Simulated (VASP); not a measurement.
# Te (P3_121) in VASP: single point with r2SCAN

Aim: the single point of Te with r2SCAN.

All numbers are computed with VASP 6.6.1; they aren't measurements. Logs are shortened: lines on timing, memory, paths and dates and some standing lists are left out, and cuts for length are marked.

## 1. The cell of the first run

It takes space group P3_121 (No. 152, trigonal). The conventional cell has a = 4.618 Å, b = 4.618 Å, c = 5.907 Å, α = 90.00°, β = 90.00°, γ = 120.00°. Within 3.7 Å of Te (site symmetry 2) lie 6 Te at 2.83 to 3.62 Å.

## 2. Single point, r2SCAN

File POSCAR:

```
Te
1.0
    4.6180762251      0.0000000000      0.0000000000
   -2.3090381126      3.9993713276      0.0000000000
    0.0000000000      0.0000000000      5.9074174836
Te
3
Direct
    0.2536485895      0.0000000000      0.3333333333
    0.0000000000      0.2536485895      0.6666666667
    0.7463514105      0.7463514105      0.0000000000
```

File INCAR.step1:

```
  PREC = Accurate
  ENCUT = 550
  ISMEAR = 0
  SIGMA = 0.02
  LREAL = F
  LASPH = T
  NELM = 120
  NBANDS = 16
  GGA = PE
  ALGO = Normal
  EDIFF = 1E-5
  LWAVE = T
  LCHARG = F
  GGA_COMPAT = F
```

File INCAR.step2:

```
  PREC = Accurate
  ENCUT = 550
  EDIFF = 1E-6
  ISMEAR = 0
  SIGMA = 0.02
  LREAL = F
  LASPH = T
  NELM = 120
  ALGO = Normal
  ISIF = 2
  LWAVE = F
  LCHARG = T
  METAGGA = R2SCAN
  LMIXTAU = T
  LELF = T
  LVHAR = T
  NBANDS = 16
  ISTART = 1
  GGA_COMPAT = F
```

File KPOINTS:

```
Automatic mesh
0
Gamma
  9 9 6
```

Potentials or basis: VASP PAW PBE potentials, release 64 (Te).

Command:

```sh
$ cat potpaw_PBE.64/Te/POTCAR > POTCAR
$ cp INCAR.step1 INCAR
$ mpirun -np 1 vasp_std > vasp.out
$ cp INCAR.step2 INCAR
$ mpirun -np 1 vasp_std > vasp.out
```

OUTCAR:

```text
PREC = Accurate
   ENCUT = 550
   EDIFF = 1E-6
   ISMEAR = 0
   LREAL = F
   LASPH = T
   NELM = 120
   ISIF = 2
   METAGGA = R2SCAN
   ISTART = 1

 ion  position               nearest neighbor table
   1  0.254  0.000  0.333-   3 2.83   2 2.83   3 3.62   3 3.62   2 3.62   2 3.62
   2  0.000  0.254  0.667-   3 2.83   1 2.83   3 3.62   3 3.62   1 3.62   1 3.62
   3  0.746  0.746  0.000-   1 2.83   2 2.83   2 3.62   1 3.62   1 3.62   2 3.62

  LATTYP: Found a hexagonal cell.
 ALAT       =     4.6180762251
 C/A-ratio  =     1.2791944515

  Lattice vectors:

 A1 = (   4.6180762251,   0.0000000000,   0.0000000000)
 A2 = (  -2.3090381126,   3.9993713276,   0.0000000000)
 A3 = (   0.0000000000,   0.0000000000,   5.9074174836)

Analysis of symmetry for initial positions (statically):
=====================================================================
 Subroutine PRICEL returns:
 Original cell was already a primitive cell.

 Routine SETGRP: Setting up the symmetry group for a
 hexagonal supercell.

 Subroutine GETGRP returns: Found  6 space group operations
 (whereof  2 operations were pure point group operations)
 out of a pool of 24 trial point group operations.

The static configuration has the point symmetry C_2 .
 The point group associated with its full space group is D_3 .

Analysis of symmetry for dynamics (positions and initial velocities):
=====================================================================
 Subroutine PRICEL returns:
 Original cell was already a primitive cell.

 Routine SETGRP: Setting up the symmetry group for a
 hexagonal supercell.

 Subroutine GETGRP returns: Found  6 space group operations
 (whereof  2 operations were pure point group operations)
 out of a pool of 24 trial point group operations.

The dynamic configuration has the point symmetry C_2 .
 The point group associated with its full space group is D_3 .

 Subroutine INISYM returns: Found  6 space group operations
 (whereof  2 operations are pure point group operations),
 and found     1 'primitive' translations

----------------------------------------------------------------------------------------

                                     Primitive cell

  volume of cell :     109.1065

  direct lattice vectors                    reciprocal lattice vectors
     4.618076225  0.000000000  0.000000000     0.216540384  0.125019649  0.000000000
    -2.309038113  3.999371328  0.000000000     0.000000000  0.250039298  0.000000000
     0.000000000  0.000000000  5.907417484     0.000000000  0.000000000  0.169278708
[... 88 lines left out ...]
   EDIFFG = 0.1E-04   stopping-criterion for IOM
   NSW    =      0    number of steps for IOM
   IBRION =     -1    ionic relax: 0-MD 1-quasi-New 2-CG
   NFREE  =      0    steps in history (QN), initial steepest desc. (CG)
   ISIF   =      2    stress and relaxation
   ISYM   =      2    0-nonsym 1-usesym 2-fastsym
   POTIM  = 0.5000    time-step for ionic-motion
   TEBEG  =    0.0;   TEEND  =   0.0 temperature during run
   PSTRESS=    0.0 pullay stress
   NELECT =      18.0000    total number of electrons
   NUPDOWN=      -1.0000    fix difference up-down
   EMIN   =  10.00;   EMAX   =-10.00  energy-range for DOS
   EFERMI =   0.00;   METHOD = LEGACY
   ISMEAR =     0;   SIGMA  =   0.02  broadening in eV -4-tet -1-fermi 0-gaus
   EFERMI_NEDOS =   21; number of points for ismear=-14 and -15
   IALGO  =     38    algorithm
   IMIX   =      4    mixing-type and parameters
     AMIX     =   0.40;   BMIX     =  1.00
     AMIX_MAG =   1.60;   BMIX_MAG =  1.00
  volume/ion in A,a.u.               =      36.37       245.43
  Fermi-wavevector in a.u.,A,eV,Ry     =   0.897874  1.696736 10.968719  0.806178
  Thomas-Fermi vector in A             =   2.020513
   LORBIT       =      0    0 simple, 1 ext, 2 COOP (PROOUT), +10 PAW based schemes
   METAGGA = R2SCAN    functional components
   LHFCALC =     F    Hartree Fock is set to
   AEXX    =    0.0000 exact exchange contribution
   IVDW    =     0    specifies the selected vdW correction
   LEPSILON=     F    determine dielectric tensor
   LRPA    =     F    only Hartree local field effects (RPA)
 non-spin polarized calculation
 Gauss-broadening in eV      SIGMA  =   0.02
  energy-cutoff  :      550.00
  volume of cell :      109.11
 maximum number of plane-waves:      3250
   NGX = 17   NGY = 17   NGZ = 23

 number of electron      17.9999999 magnetization

 Free energy of the ion-electron system (eV)
  ---------------------------------------------------
  ext. energy  EPLUGINS =         0.00000000
  ---------------------------------------------------
  free energy    TOTEN  =       -76.24688855 eV

  energy without entropy =      -76.24688855  energy(sigma->0) =      -76.24688855

 E-fermi :   5.0066     XC(G=0):  -9.1383

 val. band max:        4.8863651000   @ k =   0.3333   0.3333   0.5000
 cond. band min:       5.4394715150   @ k =   0.3333   0.3333   0.5000
 fundamental gap:      0.5531064150
 Fermi energy:         5.0065987868

 k-point     1 :       0.0000    0.0000    0.0000
  band No.  band energies     occupation
      1      -8.9360      2.00000
      2      -5.5206      2.00000
      3      -5.5206      2.00000
      4       1.7315      2.00000
      5       1.9499      2.00000
      6       1.9499      2.00000
[... 433 lines left out ...]
      3      -4.9134      2.00000
      4       0.2854      2.00000
      5       0.6949      2.00000
      6       1.6900      2.00000
[... 8 lines left out ...]
     15      12.4235      0.00000
     16      12.8841      0.00000

 [... further k-points ...]

------------------------ aborting loop because EDIFF is reached ----------------------------------------

  FORCE on cell =-STRESS in cart. coord.  units (eV):
  Direction    XX          YY          ZZ          XY          YZ          ZX
  --------------------------------------------------------------------------------------
  -------------------------------------------------------------------------------------
  Total        0.0263660      0.0263660      0.0469194     -0.0000000      0.0000000     -0.0000000
  in kB        0.3871719      0.3871719      0.6889888     -0.0000000      0.0000000     -0.0000000
  external PRESSURE =       0.4877775 kB  Pullay stress =       0.0000000 kB

 VOLUME and BASIS-vectors are now :
 -----------------------------------------------------------------------------
  energy-cutoff  :      550.00
  volume of cell :      109.11
      direct lattice vectors                 reciprocal lattice vectors
     4.618076225  0.000000000  0.000000000     0.216540384  0.125019649  0.000000000
    -2.309038113  3.999371328  0.000000000     0.000000000  0.250039298  0.000000000
     0.000000000  0.000000000  5.907417484     0.000000000  0.000000000  0.169278708

 POSITION                                       TOTAL-FORCE (eV/Angst)
 -----------------------------------------------------------------------------------
      1.17137      0.00000      1.96914         0.029324     -0.000000      0.000000
     -0.58568      1.01443      3.93828        -0.014662      0.025395     -0.000000
      1.72335      2.98494      0.00000        -0.014662     -0.025395     -0.000000
 -----------------------------------------------------------------------------------
    total drift:                               -0.000000     -0.000000      0.000000

  FREE ENERGIE OF THE ION-ELECTRON SYSTEM (eV)
  ---------------------------------------------------
  free  energy   TOTEN  =       -76.2468885547 eV

  energy  without entropy=      -76.2468885547  energy(sigma->0) =      -76.24688855
```

OSZICAR.step1:

```text
N       E                     dE             d eps       ncg     rms          rms(c)
DAV:   1     0.741882079567E+02    0.74188E+02   -0.66226E+03  1984   0.933E+02
DAV:   2    -0.453232954656E+01   -0.78721E+02   -0.74504E+02  2664   0.132E+02
DAV:   3    -0.934461635026E+01   -0.48123E+01   -0.47932E+01  2448   0.378E+01
DAV:   4    -0.943627282079E+01   -0.91656E-01   -0.91650E-01  3064   0.592E+00
DAV:   5    -0.943733643051E+01   -0.10636E-02   -0.10636E-02  2584   0.555E-01    0.114E+01
DAV:   6    -0.941437713788E+01    0.22959E-01   -0.21321E-02  2528   0.855E-01    0.731E+00
DAV:   7    -0.940993544872E+01    0.44417E-02   -0.48881E-02  2264   0.130E+00    0.321E-01
DAV:   8    -0.940895246356E+01    0.98299E-03   -0.88937E-03  2232   0.513E-01    0.179E-01
DAV:   9    -0.940899113001E+01   -0.38666E-04   -0.26178E-04  2960   0.101E-01    0.117E-01
DAV:  10    -0.940904742708E+01   -0.56297E-04   -0.65344E-05  2384   0.503E-02    0.154E-02
DAV:  11    -0.940904229897E+01    0.51281E-05   -0.17599E-05  1984   0.256E-02
   1 F= -.94090423E+01 E0= -.94090423E+01  d E =-.124524E-23
```

Wall time 6 min (1 thread of Intel Xeon 8481C, shared host); peak memory 0.3 GiB.

Results:

```yaml
Free_energy: -76.2469 eV
Pressure: 0.0 GPa
Largest_force: 0.029 eV/Å
Band_gap_on_the_k_mesh: 0.55 eV
```

Forces in eV/Å, atoms in the order of the input:
```
Te   0.029  0.000  0.000
Te  -0.015  0.025  0.000
Te  -0.015 -0.025  0.000
```

Caveat: the PAW data sets were made with another functional, which shifts forces and pressure a little; spin-orbit coupling is left out, which moves the levels of the heavy elements.
